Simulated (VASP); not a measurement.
Input of a VASP 6.6.1 run:

INCAR

```
PREC = Accurate
ENCUT = 600
EDIFF = 1E-7
ISMEAR = -1
SIGMA = 0.1
LREAL = False
LASPH = True
NELM = 120
ALGO = Normal
ISIF = 3
LWAVE = False
LCHARG = False
GGA = PE
IBRION = 2
NSW = 80
EDIFFG = -0.03
PSTRESS = 50.0
GGA_COMPAT = False
NELMIN = 4
```

The input KPOINTS:

```
regular mesh
0
Gamma
  12 12 12
```

Contents of POSCAR:

```
PdF
1.0
    0.0000000000      2.3110227800      2.3110227800
    2.3110227800      0.0000000000      2.3110227800
    2.3110227800      2.3110227800      0.0000000000
Pd F
1 1
Direct
    0.0000000000      0.0000000000      0.0000000000
    0.5000000000      0.5000000000      0.5000000000
```

Potentials or basis: VASP PAW PBE potentials, release 64 (Pd, F).

Launch:

```bash
$ cat potpaw_PBE.64/Pd/POTCAR potpaw_PBE.64/F/POTCAR > POTCAR
$ mpirun -np 1 vasp_std > vasp.out
```

Task: Predict the space group after relaxing (to 0.1 Å).

Result: Fm-3m (No. 225).

Task: Estimate the relaxed cell.

Result: a = 3.364 Å, b = 3.364 Å, c = 3.364 Å, α = 60.00°, β = 60.00°, γ = 60.00°.

Task: Predict the band gap on the k mesh.

Result: Zero (an odd number of electrons rules out a gap without spin polarisation).

The path:
| step | energy change (eV) | largest force (eV/Å) | pressure (GPa) | volume (Å³) |
| --- | --- | --- | --- | --- |
| 1 | 0.0000 | 0.0000 | 16.57 | 24.69 |
| 2 | -0.1643 | 0.0000 | 1.21 | 28.01 |
| 3 | -0.1437 | 0.0000 | 5.02 | 26.92 |

Caveat: the cell is relaxed towards a set pressure, so the run minimises the enthalpy, not the energy; an odd number of electrons without spin polarisation forces a metal; a magnetic or distorted state may lie lower.

The PBE cell relaxation behind this (2 atoms in its input) took 37 s (wall time) on one MPI rank of Intel Xeon 8481C. The host was shared with other jobs, which can slow a run.
